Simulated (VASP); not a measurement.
Write the native input for VASP 6.6.1 that does the following.

| Quantity | Value |
| --- | --- |
| Task | single point |
| Functional | LDA |
| Potentials or basis | VASP PAW LDA potentials, release 64 (Co_sv) |
| Cutoff | 690 eV |
| k mesh | 20 × 20 × 12 |
| Occupations | gaussian, width 0.05 eV |
| Spin | collinear spin, ferromagnetic start |
| Starting moments | [0.5, 0.5] μB |
| Dipole correction | no |
| Further INCAR settings | ALGO = Normal; EDIFF = 1e-06; NBANDS = 28 |

The structure of Co lies in POSCAR:

```
Co
1.0
    2.4294441922      0.0000000000      0.0000000000
   -1.2147220961      2.1039603875      0.0000000000
    0.0000000000      0.0000000000      3.9179299248
Co
2
Direct
    0.3333333333      0.6666666667      0.7500000000
    0.6666666667      0.3333333333      0.2500000000
```

One way to write it, as run:

INCAR

```
SYSTEM = Co
PREC = Accurate
ENCUT = 690
EDIFF = 1E-6
ISMEAR = 0
SIGMA = 0.05
LREAL = .FALSE.
LASPH = .TRUE.
NELM = 200
ALGO = Normal
ISIF = 2
LWAVE = .FALSE.
LCHARG = .FALSE.
ISPIN = 2
MAGMOM = 0.5 0.5
LORBIT = 11
LMAXMIX = 4
GGA = CA
NBANDS = 28
GGA_COMPAT = .FALSE.
```

KPOINTS

```
Automatic mesh
0
G
  20 20 12
  0 0 0
```

Potentials or basis: VASP PAW LDA potentials, release 64 (Co_sv).

Run with:

```sh
$ cat potpaw_LDA.64/Co_sv/POTCAR > POTCAR
$ mpirun -np 1 vasp_std > vasp.out
```

Results of the run:

```
Pressure                                              : -1.3 GPa
Net moment                                            : 2.99 μB per cell
Site moments                                          : Co +1.53 μB
Valence electrons inside the program's atomic spheres : Co 15.14
```

Wall time 10 min on 1 thread of Intel(R) Xeon(R) Platinum 8259CL CPU @ 2.50GHz (Skylake/Cascade Lake), on a shared host, peak memory 0.41 GiB.
